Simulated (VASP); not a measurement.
Runs of VASP 6.6.1 on NiO. The structure is that of space group F-43m (No. 216), or close to it. The cells are those of the table. 

```tsv
level	potentials or basis	cell	k mesh	cutoff (eV)	grid for exact exchange (PRECFOCK)	share of exact exchange	screening parameter	gap on the mesh (eV)	pressure (GPa)	moment (μB)
PBE-based screened hybrid with 25 % exact exchange	VASP PAW PBE potentials, release 64 (Ni_sv_GW, O)	a = 3.229 Å, angles 60.0°, 2 atoms	5 × 5 × 5	520	Normal	0.25	0.3 1/Å	none	-13.3	2.00
PBE	VASP PAW PBE potentials, release 64 (Ni_sv_GW, O_h)	a = 3.293 Å, angles 60.0°, 2 atoms	10 × 10 × 10	1340	-	-	-	none	-13.1	2.00
PBE	VASP PAW PBE potentials, release 64 (Ni_sv_GW, O_h)	a = 3.164 Å, angles 60.0°, 2 atoms	10 × 10 × 10	1340	-	-	-	none	1.2	1.93
PBE	VASP PAW PBE potentials, release 64 (Ni_sv_GW, O_h)	a = 3.251 Å, angles 60.0°, 2 atoms	10 × 10 × 10	1340	-	-	-	none	-9.3	(a)
HSE06	VASP PAW PBE potentials, release 64 (Ni_sv_GW, O)	a = 3.143 Å, angles 60.0°, 2 atoms	5 × 5 × 5	520	Normal	0.25	0.2079 1/Å	none	(b)	2.00
```

Alike in all rows: task single point; spin collinear, ferromagnetic start; smearing fermi-dirac 0.05 eV.

Problem. Estimate the missing entries.

Solution. (a) 1.99; (b) -2.2.

Caveats: some runs use coarse meshes; a cell with one magnetic atom can't hold antiferromagnetic order, which such compounds often take; semilocal functionals often make such compounds metallic where correlation or magnetic order opens a gap, which also shifts bond lengths (at least some runs); the PAW data sets were made with another functional, which shifts forces and pressure a little (at least some runs); the cell stands under tension (at least some runs).

A gap of «none» marks levels without a gap at the run's occupations.

Timing: 5 timed runs behind this (inputs of 2 atoms) took 3.6 to 43 min of wall time each (median 6.6 min), on one MPI rank of various AMD EPYC and Intel Xeon processors. Among them: PBE single point (3 runs), 3.6 to 6.6 min each; HSE06 single point, 43 min. Launch command: `mpirun -np 1 vasp_std > vasp.out`. This isn't a like-for-like benchmark. The hosts were shared with other jobs, which can slow a run.
